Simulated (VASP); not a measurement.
# GaSi10N16 (a cell with a defect) in VASP: single point with PBE0

Aim: the single point of GaSi10N16 (a cell with a defect) with PBE0.

Everything below comes from runs of VASP 6.6.1. Logs are shortened: lines on timing, memory, paths and dates and some standing lists are left out, and cuts for length are marked.

## (1) The cell of the first run

The cell holds a defect, 27 atoms: a = 7.663 Å, b = 7.663 Å, c = 5.852 Å, α = 90.00°, β = 90.00°, γ = 120.00°.

## (2) Single point, PBE0, collinear spin

The input, POSCAR:

```
GaSi10N16
1.0
    7.6633883300      0.0000000000      0.0000000000
   -3.8316941700      6.6366889800      0.0000000000
    0.0000000000      0.0000000000      5.8522780000
Si Ga N
10 1 16
Direct
    0.2138011300      0.8400592600      0.3797435200
    0.8173536900      0.5839828400      0.1274433500
    0.1873519600      0.4170025600      0.3733907600
    0.5592524200      0.7095877600      0.3734549100
    0.7760588800      0.1591394700      0.1331540900
    0.2062585100      0.8219124400      0.8657122500
    0.8059641100      0.5716573400      0.6278762200
    0.1808691600      0.4122165200      0.8720830200
    0.5800343300      0.7477414600      0.8740690000
    0.7637744000      0.1654865500      0.6246462100
    0.4463899300      0.2166876300     -0.0099012900
    0.3162688200      0.6818707900      0.3714623500
    0.6949184300      0.3287179700      0.1315711600
    0.9521629800      0.6594685400      0.3765909700
    0.2629898700      0.9564538600      0.1159309100
    0.6891181200      0.7195884000      0.1203498500
    0.4116310600      0.4217196300      0.3592929200
    0.0410419400      0.3094426400      0.1253953700
    0.6985009300      0.0194272400      0.3784505000
    0.3225299600      0.6761276600      0.8731129400
    0.6751524800      0.3227055800      0.6484882300
    0.9513106900      0.6544006000      0.8767768000
    0.2547445400      0.9526226300      0.6289866500
    0.6830592300      0.7146030100      0.6274937100
    0.3868584700      0.3950323600      0.8736708500
    0.0386702100      0.3147467200      0.6210143500
    0.6949367300      0.0208170200      0.8787450400
```

The input, INCAR.step1:

```
SYSTEM = GaSi10N16
ALGO = Normal ; EDIFF = 1E-5
ENCUT = 520 ; GGA = PE
GGA_COMPAT = .FALSE. ; ISIF = 2
ISMEAR = -1 ; ISPIN = 2
LASPH = .TRUE. ; LCHARG = .FALSE.
LORBIT = 11 ; LREAL = .FALSE.
LWAVE = .TRUE. ; MAGMOM = 0 0 0 0 0 0 0 0 0 0 0 0.02 0 0 0 0.01 0.5 0 0 0.01 0 0 0 0.01 0.25 0 0
NBANDS = 90 ; NELECT = 137.0
NELM = 200 ; NUPDOWN = 1.0
PREC = Accurate ; SIGMA = 0.01
```

The input, INCAR.step2:

```
SYSTEM = GaSi10N16
AEXX = 0.25 ; ALGO = Normal
EDIFF = 1E-6 ; ENCUT = 520
GGA = PE ; GGA_COMPAT = .FALSE.
ISIF = 2 ; ISMEAR = -1
ISPIN = 2 ; ISTART = 1
LASPH = .TRUE. ; LCHARG = .FALSE.
LHFCALC = .TRUE. ; LORBIT = 11
LREAL = .FALSE. ; LWAVE = .FALSE.
MAGMOM = 0 0 0 0 0 0 0 0 0 0 0 0.02 0 0 0 0.01 0.5 0 0 0.01 0 0 0 0.01 0.25 0 0 ; NBANDS = 90
NELECT = 137.0 ; NELM = 200
NUPDOWN = 1.0 ; PREC = Accurate
PRECFOCK = Fast ; SIGMA = 0.01
```

The input, KPOINTS:

```
k-points
0
G
  1 1 1
  0 0 0
```

Potentials or basis: VASP PAW PBE potentials, release 64 (Si, Ga_d, N).

On the command line:

```
$ cat potpaw_PBE.64/Si/POTCAR potpaw_PBE.64/Ga_d/POTCAR potpaw_PBE.64/N/POTCAR > POTCAR
$ cp INCAR.step1 INCAR
$ mpirun -np 1 vasp_gam > vasp.out
$ cp INCAR.step2 INCAR
$ mpirun -np 1 vasp_gam > vasp.out
```

OUTCAR:

```text
SYSTEM = GaSi10N16
   AEXX = 0.25
   EDIFF = 1E-6
   ENCUT = 520
   GGA = PE
   ISIF = 2
   ISMEAR = -1
   ISPIN = 2
   ISTART = 1
   LASPH = .TRUE.
   LHFCALC = .TRUE.
   LORBIT = 11
   LREAL = .FALSE.
   NELECT = 137.0
   NELM = 200
   NUPDOWN = 1.0
   PREC = Accurate
   PRECFOCK = Fast

 ion  position               nearest neighbor table
   1  0.214  0.840  0.380-  23 1.64  15 1.73  12 1.74  14 1.78   6 2.85   6 3.01   2 3.05   7 3.11
                             3 3.15
   2  0.817  0.584  0.127-  13 1.69  14 1.71  22 1.72  16 1.75   7 2.93   7 2.93  11 2.94   4 2.97
                             6 3.02   1 3.05   9 3.06   5 3.11
   3  0.187  0.417  0.373-  17 1.70  12 1.76  18 1.77  26 1.77   4 2.60   8 2.92   8 2.93   5 3.10
                             1 3.15
   4  0.559  0.710  0.373-  24 1.75  16 1.76  12 1.77  17 1.91  19 2.06   3 2.60   9 2.93   9 2.94
                             2 2.97   7 2.98
   5  0.776  0.159  0.133-  13 1.70  19 1.71  27 1.75  18 1.76  10 2.88  11 2.90  10 2.98   3 3.10
                             2 3.11   8 3.11   9 3.12
   6  0.206  0.822  0.866-  23 1.64  15 1.72  22 1.72  20 1.74  11 2.74   1 2.85   1 3.01   2 3.02
                             7 3.02   8 3.05
   7  0.806  0.572  0.628-  21 1.66  22 1.75  14 1.77  24 1.77   2 2.93   2 2.93  10 2.96   4 2.98
                             6 3.02   9 3.04   1 3.11
   8  0.181  0.412  0.872-  25 1.65  20 1.75  26 1.76  18 1.77   9 2.85   3 2.92   3 2.93   6 3.05
                             5 3.11  10 3.14
   9  0.580  0.748  0.874-  24 1.72  16 1.73  20 1.76  27 1.82  25 2.34   8 2.85   4 2.93   4 2.94
                             7 3.04   2 3.06   5 3.12  10 3.14
  10  0.764  0.165  0.625-  21 1.66  19 1.74  27 1.77  26 1.83   5 2.88   7 2.96   5 2.98   8 3.14
                             9 3.14
  11  0.446  0.217  0.990-  25 1.78  13 1.85  15 1.92   6 2.74   5 2.90   2 2.94
  12  0.316  0.682  0.371-   1 1.74   3 1.76   4 1.77
  13  0.695  0.329  0.132-   2 1.69   5 1.70  11 1.85
  14  0.952  0.659  0.377-   2 1.71   7 1.77   1 1.78
  15  0.263  0.956  0.116-   6 1.72   1 1.73  11 1.92
  16  0.689  0.720  0.120-   9 1.73   2 1.75   4 1.76
  17  0.412  0.422  0.359-   3 1.70   4 1.91
  18  0.041  0.309  0.125-   5 1.76   3 1.77   8 1.77
  19  0.699  0.019  0.378-   5 1.71  10 1.74   4 2.06
  20  0.323  0.676  0.873-   6 1.74   8 1.75   9 1.76
  21  0.675  0.323  0.648-   7 1.66  10 1.66
  22  0.951  0.654  0.877-   2 1.72   6 1.72   7 1.75
  23  0.255  0.953  0.629-   6 1.64   1 1.64
  24  0.683  0.715  0.627-   9 1.72   4 1.75   7 1.77
  25  0.387  0.395  0.874-   8 1.65  11 1.78   9 2.34
  26  0.039  0.315  0.621-   8 1.76   3 1.77  10 1.83
  27  0.695  0.021  0.879-   5 1.75  10 1.77   9 1.82

  LATTYP: Found a hexagonal cell.
 ALAT       =     7.6633883300
 C/A-ratio  =     0.7636671597

  Lattice vectors:

 A1 = (   7.6633883300,   0.0000000000,   0.0000000000)
 A2 = (  -3.8316941700,   6.6366889800,   0.0000000000)
 A3 = (   0.0000000000,   0.0000000000,   5.8522780000)

[... 221 lines left out ...]

 E-fermi :   5.1088     XC(G=0):  -8.4456

 val. band max:        4.9001593586   @ k =   0.0000   0.0000   0.0000
 cond. band min:       8.5149455150   @ k =   0.0000   0.0000   0.0000
 fundamental gap:      3.6147861564
 Fermi energy:         5.2142547583

 spin component 1

 k-point     1 :       0.0000    0.0000    0.0000
  band No.  band energies     occupation
      1     -15.2984      1.00000
      2     -13.9527      1.00000
      3     -13.5068      1.00000
      4     -13.4150      1.00000
      5     -13.0785      1.00000
      6     -12.7970      1.00000
[... 72 lines left out ...]
     79      12.7893      0.00000
     80      13.1610      0.00000
 Fermi energy:         5.1088387961

 spin component 2

 k-point     1 :       0.0000    0.0000    0.0000
  band No.  band energies     occupation
      1     -15.2550      1.00000
      2     -13.9302      1.00000
      3     -13.4973      1.00000
      4     -13.3450      1.00000
      5     -12.9728      1.00000
      6     -12.7579      1.00000
[... 72 lines left out ...]
     79      12.8067      0.00000
     80      13.1771      0.00000
 [bands above 80 left out]

------------------------ aborting loop because EDIFF is reached ----------------------------------------

  FORCE on cell =-STRESS in cart. coord.  units (eV):
  Direction    XX          YY          ZZ          XY          YZ          ZX
  --------------------------------------------------------------------------------------
  -------------------------------------------------------------------------------------
  Total       38.8438192     29.1515433     45.3031947     -3.3051140      1.6299989      2.8531420
  in kB      209.0909616    156.9187670    243.8608956    -17.7909761      8.7740608     15.3580727
  external PRESSURE =     203.2902081 kB  Pullay stress =       0.0000000 kB

 VOLUME and BASIS-vectors are now :
 -----------------------------------------------------------------------------
  energy-cutoff  :      520.00
  volume of cell :      297.64
      direct lattice vectors                 reciprocal lattice vectors
     7.663388330  0.000000000  0.000000000     0.130490582  0.075338772  0.000000000
    -3.831694170  6.636688980  0.000000000     0.000000000  0.150677545  0.000000000
     0.000000000  0.000000000  5.852278000     0.000000000  0.000000000  0.170873632

 POSITION                                       TOTAL-FORCE (eV/Angst)
 -----------------------------------------------------------------------------------
     -1.58041      5.57521      2.22236         0.038805     -0.130853      0.062171
      4.02606      3.87571      0.74583         0.094597     -0.019283     -0.018557
     -0.16208      2.76752      2.18519        -0.293346      0.123208     -0.007261
      1.56685      4.70931      2.18556         0.001601      0.201516      0.007704
      5.33747      1.05616      0.77925        -0.060357      0.061310      0.031064
     -1.56868      5.45478      5.06639         0.006401     -0.114721     -0.053042
[... 19 lines left out ...]
     -0.90967      2.08888      3.63435         0.050774      0.130094     -0.014604
      5.24581      0.13816      5.14266         0.053565      0.102264      0.026422
 -----------------------------------------------------------------------------------
    total drift:                                0.001364      0.001826      0.002732

  FREE ENERGIE OF THE ION-ELECTRON SYSTEM (eV)
  ---------------------------------------------------
  free  energy   TOTEN  =      -237.9360832729 eV

  energy  without entropy=     -237.9360832729  energy(sigma->0) =     -237.93608327

 total charge

# of ion       s       p       d       tot
------------------------------------------
    1        0.675   1.048   0.000   1.722
    2        0.698   1.043   0.000   1.741
    3        0.699   1.015   0.000   1.714
    4        0.658   0.950   0.000   1.608
    5        0.687   1.032   0.000   1.719
    6        0.696   1.084   0.000   1.780
[... 19 lines left out ...]
   26        1.211   2.730   0.000   3.941
   27        1.209   2.746   0.000   3.955
--------------------------------------------------
tot         27.279  54.758  10.237  92.274

 magnetization (x)

# of ion       s       p       d       tot
------------------------------------------
    1       -0.001  -0.000   0.000  -0.001
    2       -0.000  -0.000   0.000  -0.000
    3       -0.003  -0.003   0.000  -0.006
    4       -0.002  -0.006   0.000  -0.008
    5       -0.001  -0.001   0.000  -0.002
    6       -0.000  -0.000   0.000  -0.000
[... 19 lines left out ...]
   26       -0.002   0.002   0.000   0.000
   27       -0.000   0.001   0.000   0.001
--------------------------------------------------
tot          0.012   0.729   0.003   0.744
```

OSZICAR.step1:

```text
N       E                     dE             d eps       ncg     rms          rms(c)
DAV:   1     0.165651100137E+04    0.16565E+04   -0.70109E+04   442   0.176E+03
DAV:   2     0.674110069047E+02   -0.15891E+04   -0.14544E+04   480   0.528E+02
DAV:   3    -0.198320676307E+03   -0.26573E+03   -0.25853E+03   430   0.182E+02
DAV:   4    -0.215721371812E+03   -0.17401E+02   -0.17242E+02   432   0.505E+01
DAV:   5    -0.216402703457E+03   -0.68133E+00   -0.67882E+00   496   0.962E+00    0.417E+01
DAV:   6    -0.177599480242E+03    0.38803E+02   -0.14082E+02   544   0.473E+01    0.177E+01
DAV:   7    -0.177600258597E+03   -0.77835E-03   -0.10431E+01   416   0.115E+01    0.917E+00
DAV:   8    -0.177467405834E+03    0.13285E+00   -0.13706E+00   488   0.556E+00    0.370E+00
DAV:   9    -0.177448706963E+03    0.18699E-01   -0.29609E-01   480   0.344E+00    0.125E+00
DAV:  10    -0.177467734245E+03   -0.19027E-01   -0.10377E-01   424   0.116E+00    0.705E-01
DAV:  11    -0.177466764222E+03    0.97002E-03   -0.21972E-02   472   0.647E-01    0.392E-01
DAV:  12    -0.177469393465E+03   -0.26292E-02   -0.73243E-03   408   0.308E-01    0.221E-01
DAV:  13    -0.177470224100E+03   -0.83064E-03   -0.21107E-03   504   0.236E-01    0.786E-02
DAV:  14    -0.177470425132E+03   -0.20103E-03   -0.46242E-04   416   0.971E-02    0.380E-02
DAV:  15    -0.177470479010E+03   -0.53878E-04   -0.96985E-05   432   0.351E-02    0.193E-02
DAV:  16    -0.177470502113E+03   -0.23103E-04   -0.21146E-05   320   0.239E-02    0.873E-03
DAV:  17    -0.177470510443E+03   -0.83294E-05   -0.11096E-05   280   0.154E-02
   1 F= -.17747051E+03 E0= -.17747051E+03  d E =-.119418E-10  mag=     1.0000
```

It took 6.8 min on 1 thread of Oxide Virtual Turin-like, shared host; peak memory 0.56 GiB.

What came out:

* Free energy: -237.9361 eV
* Largest force: 0.378 eV/Å
* Net moment: 1.00 μB per cell
* Site moments: Si -0.00, -0.01 (each value once); Ga -0.01; N +0.02, -0.00, +0.01, +0.47, +0.00, +0.26 (each value once) μB
* Valence electrons inside the program's atomic spheres: Si 1.72, 1.74, 1.71, 1.61, 1.78, 1.65, 1.70 (each value once); Ga 11.95; N 3.98, 4.01, 3.99, 3.94, 3.76, 3.96, 3.92, 4.03, 3.95, 4.00, 3.87 (each value once)

Forces in eV/Å, atoms in the order of the input:
```
Si   0.039 -0.131  0.062
Si   0.095 -0.019 -0.019
Si  -0.293  0.123 -0.007
Si   0.002  0.202  0.008
Si  -0.060  0.061  0.031
Si   0.006 -0.115 -0.053
Si   0.051 -0.068  0.056
Si   0.252  0.125  0.013
Si  -0.042  0.051 -0.003
Si  -0.112  0.061 -0.015
Ga  -0.001  0.207 -0.014
N    0.147 -0.207  0.004
N   -0.016 -0.006 -0.156
N   -0.072  0.011 -0.034
N    0.100 -0.043 -0.155
N   -0.143 -0.229  0.040
N   -0.161  0.043  0.016
N    0.002  0.121  0.031
N    0.039  0.187 -0.031
N   -0.043 -0.028  0.005
N    0.345  0.153  0.003
N   -0.017  0.034  0.024
N    0.090 -0.362  0.063
N   -0.140 -0.208 -0.040
N   -0.172 -0.197  0.160
N    0.051  0.130 -0.015
N    0.054  0.102  0.026
```

Caveat: the k points lie up to 1.07 Å⁻¹ apart, too coarse for converged energies, forces and pressures; the cell carries a net charge on a neutralising background, which shifts energy and pressure; the cell is charged against a uniform background, so pressure and absolute levels hang on convention; the PAW data sets were made with another functional, which shifts forces and pressure a little; the total moment is fixed, so each spin has its own Fermi level and the state may be an excited one.
